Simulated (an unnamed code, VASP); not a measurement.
## One calculation of MgSe, two programs

```xyz
2
Lattice="-0.0238 2.9800 3.0038 2.9800 -0.0238 3.0038 2.9562 2.9562 0.0000" Properties=species:S:1:pos:R:3 pbc="T T T"
Mg    0.0000    0.0000   -0.0084
Se    1.4781    1.4781    1.5103
```

Change from the starting cell: strained cell.

Alike in both runs: functional r2SCAN; k mesh 6 × 6 × 6; occupations gaussian, width 0.02 eV; no spin polarisation.

The unnamed code relaxed the structure, and its values are those at the end. VASP's run is a single point on that final structure, the one shown.

```csv
,VASP,unnamed code
version,VASP 6.6.1,unnamed code
potentials or method,"VASP PAW PBE potentials, release 64 (Mg, Se), cutoff 660 eV","scalar-relativistic, plane waves, PAW"
valence electrons in the cell,8,26
```

The unnamed code gave:

| Quantity | Value |
| --- | --- |
| gap on the k mesh at the Fermi level (eV) | 3.21 |
| least direct gap on the mesh (eV) | 3.21 |
| pressure (GPa) | -0.7 |

Task: What did VASP give for the same quantities?

Result: gap on the k mesh at the Fermi level (eV): 3.19; least direct gap on the mesh (eV): 3.19; pressure (GPa): -0.9.

VASP's potentials were made for PBE, not for r2SCAN. With one functional, cell and mesh, what is left measures potentials, basis and numerics. VASP's potentials hold 8 valence electrons a cell and the unnamed code's 26, so a difference there can come from the potentials and not from the codes. The unnamed code's warnings: stress scf threshold loose.

Run times:

|  | unnamed code | VASP |
| --- | --- | --- |
| wall time | 6 s | not given |
| run on | 4 threads | 1 core |
| processor | Intel Xeon 6975P-C (Granite Rapids) | Intel Xeon 8259CL |
| launch command | `dft run input.yaml --threads 4 --pin off --max-ram 10240MiB --backend cpu --events-out ev --progress --plain --runs-dir out` | `mpirun -np 1 vasp_std > vasp.out` |

Each time is that of a single run on a shared host, so it is rough. The unnamed code's time covers its whole relaxation, of 4 steps. The unnamed code was a development build.
